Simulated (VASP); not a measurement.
Set up this calculation in VASP 6.6.1, as the native input.

| Property | Result |
| --- | --- |
| Task | single point |
| Functional | PBEsol |
| Potentials or basis | VASP PAW PBE potentials, release 64 (C) |
| Cutoff | 520 eV |
| k mesh | 18 × 18 × 6 |
| Occupations | gaussian, width 0.15 eV |
| Spin | no spin polarisation |
| Dipole correction | no |
| Further INCAR settings | ALGO = Normal; EDIFF = 1e-06; NBANDS = 16 |

The structure of C lies in POSCAR:

```
C
1.0
    2.5160214960      0.0000000000      0.0000000000
   -1.2580107480      2.1293252536      0.0000000000
    0.0000000000      0.0000000000      7.2458067263
C
4
Direct
    0.0000000000      0.0000000000      0.0025000000
    0.0000000000      0.0000000000      0.5025000000
    0.3333333333      0.6666666667      0.0025000000
    0.6666666667      0.3333333333      0.5025000000
```

The input as run:

INCAR

```
SYSTEM = C
PREC = Accurate ; ENCUT = 520
EDIFF = 1E-6 ; ISMEAR = 0
SIGMA = 0.15 ; LREAL = .FALSE.
LASPH = .TRUE. ; NELM = 60
ALGO = Normal ; ISIF = 2
LWAVE = .FALSE. ; LCHARG = .FALSE.
GGA = PS ; NBANDS = 16
```

KPOINTS

```
regular mesh
0
G
  18 18 6
  0 0 0
```

Potentials or basis: VASP PAW PBE potentials, release 64 (C).

The run is started by

```console
$ cat potpaw_PBE.64/C/POTCAR > POTCAR
$ mpirun -np 1 vasp_std > vasp.out
```

It gave:

```yaml
Pressure: -7.8 GPa
Largest_force: 0.226 eV/Å
```

Caveat: the stress differs along the axes, from -21 to -0 GPa; this functional lacks dispersion, which binds layers or chains, so the pressure and a relaxed spacing across them are unreliable; the PAW data sets were made with another functional, which shifts forces and pressure a little.

Wall time 100 s on 1 thread of AMD EPYC 9R45 96-Core Processor (Zen 5), on a shared host, peak memory 0.23 GiB.
